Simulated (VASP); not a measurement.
A run of VASP 6.6.1 is set up as follows.

Contents of POSCAR:

```
BeH2
1.0
   -1.6058905676      1.6058905676      3.3593311084
    1.6058905676     -1.6058905676      3.3593311084
    1.6058905676      1.6058905676     -3.3593311084
Be H
2 4
Direct
    0.7500000000      0.2500000000      0.5000000000
    0.0000000000      0.0000000000      0.0000000000
    0.5220990118      0.0220990118      0.5000000000
    0.7720990118      0.7720990118      0.0000000000
    0.2279009882      0.2279009882      0.0000000000
    0.9779009882      0.4779009882      0.5000000000
```

Contents of INCAR.step1:

```
  PREC = Accurate
  ENCUT = 660
  ISMEAR = 0
  SIGMA = 0.01
  LREAL = False
  LASPH = True
  NELM = 120
  NBANDS = 13
  GGA = PE
  ALGO = Normal
  EDIFF = 1E-5
  LWAVE = True
  LCHARG = False
  GGA_COMPAT = False
```

The input INCAR.step2:

```
  PREC = Accurate
  ENCUT = 660
  EDIFF = 1E-6
  ISMEAR = 0
  SIGMA = 0.01
  LREAL = False
  LASPH = True
  NELM = 120
  ALGO = Normal
  ISIF = 2
  LWAVE = False
  LCHARG = False
  METAGGA = R2SCAN
  LMIXTAU = True
  NBANDS = 13
  ISTART = 1
  GGA_COMPAT = False
```

KPOINTS

```
Automatic mesh
0
Gamma
  10 10 10
```

Potentials or basis: VASP PAW PBE potentials, release 64 (Be, H).

Launch:

```bash
$ cat potpaw_PBE.64/Be/POTCAR potpaw_PBE.64/H/POTCAR > POTCAR
$ cp INCAR.step1 INCAR
$ mpirun -np 1 vasp_std > vasp.out
$ cp INCAR.step2 INCAR
$ mpirun -np 1 vasp_std > vasp.out
```

Estimate the pressure.

0.4 GPa.

What does it give for the largest force?

0.008 eV/Å.

What does it give for the band gap on the k mesh?

2.74 eV (least direct gap 2.76 eV).

Stress tensor (GPa, compression positive):
```
0.35 0.00 0.00
0.00 0.35 0.00
0.00 0.00 0.44
```

Caveat: the PAW data sets were made with another functional, which shifts forces and pressure a little. A k mesh can miss the band edges.

Cost: the r2SCAN single point behind this (6 atoms in its input) took 5 min on one MPI rank of Intel Xeon 8481C. The host was shared, so the time is rough.
